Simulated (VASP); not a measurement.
Here is a VASP 6.6.1 calculation.

Contents of INCAR:

```
SYSTEM = Rb
ALGO     = Normal         ! electronic algorithm
EDIFF    = 1E-7           ! SCF threshold, eV
ENCUT    = 520            ! plane-wave cutoff, eV
GGA      = PE             ! functional
ISIF     = 2              ! what is computed and relaxed
ISMEAR   = -1             ! smearing method
LASPH    = .True.         ! aspherical terms in the spheres
LCHARG   = .False.        ! write CHGCAR
LREAL    = .False.        ! projectors in reciprocal space
LWAVE    = .False.        ! write WAVECAR
NBANDS   = 10             ! bands
NELM     = 100            ! most SCF steps
PREC     = Accurate       ! precision mode
SIGMA    = 0.08           ! smearing width, eV
```

KPOINTS

```
k-points
0
Gamma
  9 9 9
  0 0 0
```

File POSCAR:

```
Rb
1.0
    4.2201956140      0.0000000000      0.0000000000
    0.0000000000      4.2201956140      0.0000000000
    0.0000000000      0.0000000000      4.2201956140
Rb
1
Direct
    0.0000000000      0.0000000000      0.0000000000
```

Potentials or basis: VASP PAW PBE potentials, release 64 (Rb_sv).

The run is started by

```bash
$ cat potpaw_PBE.64/Rb_sv/POTCAR > POTCAR
$ mpirun -np 1 vasp_std > vasp.out
```

Problem. Predict the pressure.

Solution. 1.0 GPa.

Problem. Estimate the band gap on the k mesh.

Solution. Zero (an odd number of electrons rules out a gap without spin polarisation).

Cost: the PBE single point behind this took 6.4 s on one MPI rank of Intel Xeon 6975P-C (Granite Rapids). The host was shared, so the time is rough.
